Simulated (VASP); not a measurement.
Write the native input for VASP 6.6.1 that does the following.

```yaml
Task: single point
Functional: PBE
Dispersion: D4
Potentials_or_basis: VASP PAW PBE potentials, release 64 (V_sv, Bi_d, O)
Cutoff: 520 eV
k_mesh: 6 × 6 × 6
Occupations: fermi-dirac, width 0.02 eV
Spin: no spin polarisation
Dipole_correction: no
Further_INCAR_settings: ALGO = Normal; EDIFF = 1e-07; NBANDS = 64
```

The structure of VBiO4 lies in POSCAR:

```
VBiO4
1.0
    3.6293646238     -5.8314268999     -0.0364479864
    3.6293646238      5.8314268999     -0.0364479864
   -3.5923662576      0.0000000000      3.6659720597
V Bi O
2 2 8
Direct
    0.8749990069      0.1250009931      0.7500000000
    0.1250009931      0.8749990069      0.2500000000
    0.3749778239      0.6250221761      0.7500000000
    0.6250221761      0.3749778239      0.2500000000
    0.9357765644      0.3434207143      0.6404793616
    0.6565792857      0.0642234356      0.8595206384
    0.0642234356      0.6565792857      0.3595206384
    0.3434207143      0.9357765644      0.1404793616
    0.7971306465      0.7047380952      0.8613572816
    0.2952619048      0.2028693535      0.6386427184
    0.2028693535      0.2952619048      0.1386427184
    0.7047380952      0.7971306465      0.3613572816
```

The input as run:

INCAR

```
SYSTEM = VBiO4
ALGO     = Normal         ! electronic algorithm
EDIFF    = 1E-7           ! SCF threshold, eV
ENCUT    = 520            ! plane-wave cutoff, eV
GGA      = PE             ! functional
ISIF     = 2              ! what is computed and relaxed
ISMEAR   = -1             ! smearing method
IVDW     = 13             ! dispersion correction
LASPH    = .True.         ! aspherical terms in the spheres
LCHARG   = .False.        ! write CHGCAR
LREAL    = .False.        ! projectors in reciprocal space
LWAVE    = .False.        ! write WAVECAR
NBANDS   = 64             ! bands
NELM     = 100            ! most SCF steps
PREC     = Accurate       ! precision mode
SIGMA    = 0.02           ! smearing width, eV
```

KPOINTS

```
k-points
0
Gamma
  6 6 6
  0 0 0
```

Potentials or basis: VASP PAW PBE potentials, release 64 (V_sv, Bi_d, O).

Run with:

```sh
$ cat potpaw_PBE.64/V_sv/POTCAR potpaw_PBE.64/Bi_d/POTCAR potpaw_PBE.64/O/POTCAR > POTCAR
$ mpirun -np 1 vasp_std > vasp.out
```

Results of the run:

* Pressure: 0.6 GPa
* Largest force: 0.132 eV/Å
* Band gap on the k mesh: 2.17 eV (least direct gap 2.25 eV)
* Dispersion energy per atom: -0.253 eV

Caveat: spin-orbit coupling is left out, which moves the levels of the heavy elements.

Wall time 29 min on 1 thread of Oxide Virtual Turin-like Processor, with other jobs on the host, peak memory 0.65 GiB.
